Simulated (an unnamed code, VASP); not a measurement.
**One calculation of Ga, two programs**

INCAR

```
  PREC = Accurate
  ENCUT = 600
  EDIFF = 1E-7
  ISMEAR = -1
  SIGMA = 0.05
  LREAL = False
  LASPH = True
  NELM = 100
  ALGO = Normal
  ISIF = 3
  LWAVE = False
  LCHARG = False
  GGA = PE
  IBRION = 2
  NSW = 45
  EDIFFG = -0.005
```

KPOINTS

```
regular mesh
0
Gamma
  12 12 12
```

Contents of POSCAR:

```
Ga
1.0
    0.0000000000      2.9392041338      2.9392041338
    2.9392041338      0.0000000000      2.9392041338
    2.9392041338      2.9392041338      0.0000000000
Ga
2
Direct
   -0.1250000000     -0.1250000000     -0.1250000000
    0.1250000000      0.1250000000      0.1250000000
```

Input for the unnamed code:

```yaml
crystal:
  lattice:
    - [0.0, 2.9392041338, 2.9392041338]
    - [2.9392041338, 0.0, 2.9392041338]
    - [2.9392041338, 2.9392041338, 0.0]
  atoms:
    - { symbol: Ga, position: [-0.125, -0.125, -0.125] }
    - { symbol: Ga, position: [0.125, 0.125, 0.125] }
kpoints:
  mp_grid: { grid: [12, 12, 12] }
scf:
  occupations: { method: fermi_dirac, width: 0.05 }
hamiltonian:
  xc: pbe
  pseudopotentials: { kind: all_electron, lapw: { basis_error: 0.0005 } }
output:
  forces: true
  stress: true
  eigenvalues: true
  populations: true
relax:
  f_tol: 0.005
  max_steps: 25
  cell: {}
```

Alike in both runs: task relaxation of cell and atoms; functional PBE; k mesh 12 × 12 × 12; occupations fermi-dirac, width 0.05 eV; no spin polarisation.

|  | VASP | unnamed code |
| --- | --- | --- |
| version | VASP 6.6.1 | unnamed code |
| potentials or method | VASP PAW PBE potentials, release 64 (Ga_d), cutoff 600 eV | all-electron LAPW, scalar-relativistic |

The unnamed code gave:

* relaxed volume (Å³/atom): 25.39
* relaxed length of the cell vector where the two differ most in proportion (Å): 4.157

Task: What did VASP give for the same quantities?

Result: Relaxed volume (Å³/atom): 25.43; relaxed length of the cell vector where the two differ most in proportion (Å): 4.159.

The unnamed code ran all-electron here, and VASP with PAW potentials.

Cost of the runs:

- unnamed code: 46 s of wall time on 1 thread of an Arm Neoverse V1, started by `dft run input.yaml --threads 1 --pin off --max-ram 3072MiB --backend cpu --events-out ev --progress --plain --runs-dir out`.

Each time is that of a single run on a host shared with other jobs, which can slow it. The unnamed code's time covers its whole relaxation, of 2 steps. The unnamed code was a development build. These times show the scale of the cost.
